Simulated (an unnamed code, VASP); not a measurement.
Two plane-wave programs on BiTe

```
Bi Te
1.0
     0.00000    3.23500    3.23500
     3.23500    0.00000    3.23500
     3.23500    3.23500    0.00000
Bi Te
1 1
Cartesian
  0.0000 0.0000 0.0000
  3.2350 3.4600 3.2350
```

Change from the starting cell: all Te atoms moved +0.225 Å, as atom 2 along Cartesian [0 1 0].

Alike in both runs: task single point; functional PBEsol; k mesh 14 × 14 × 14; occupations gaussian, width 0.15 eV; no spin polarisation.

```csv
,VASP,unnamed code
version,VASP 6.6.1,unnamed code
potentials or method,"VASP PAW PBE potentials, release 64 (Bi_d, Te)","scalar-relativistic, plane waves, PAW"
plane-wave cutoff (eV),520,420
valence electrons in the cell,21,31
```

VASP gave:

```
gap on the k mesh at the Fermi level (eV)                     : none
pressure (GPa)                                                : -0.8
traceless stress, the component that is largest in VASP (GPa) : 0.81
rms of the force components (eV/Å)                            : 0.335
```

Question: What did the unnamed code give for the same quantities?

Answer: gap on the k mesh at the Fermi level (eV): none; pressure (GPa): -0.8; traceless stress, the component that is largest in VASP (GPa): 0.79; rms of the force components (eV/Å): 0.332.

VASP's potentials were made for PBE, not for PBEsol. Atom by atom the forces differ by 0.004 eV/Å (rms over components). A gap of «none» marks a metal or a gap that the smearing closes. VASP's potentials hold 21 valence electrons a cell and the unnamed code's 31, so a difference there can come from the potentials and not from the codes.

Neither program's run includes spin-orbit coupling.

How long it took:

|  | VASP | unnamed code |
| --- | --- | --- |
| wall time | not given | 29 s |
| run on | 1 core | 1 thread |
| processor | Intel Xeon 6975P-C (Granite Rapids) | Intel Xeon Platinum 8259CL (Skylake/Cascade Lake) |
| launch command | `mpirun -np 1 vasp_std > vasp.out` | `dft run input.yaml --threads 1 --pin off --max-ram 2560MiB --backend cpu --events-out ev --progress --plain --runs-dir out` |

Each time is that of a single run on a host shared with other jobs, which can slow it. A time includes anything else that the run computed. The unnamed code was a development build.
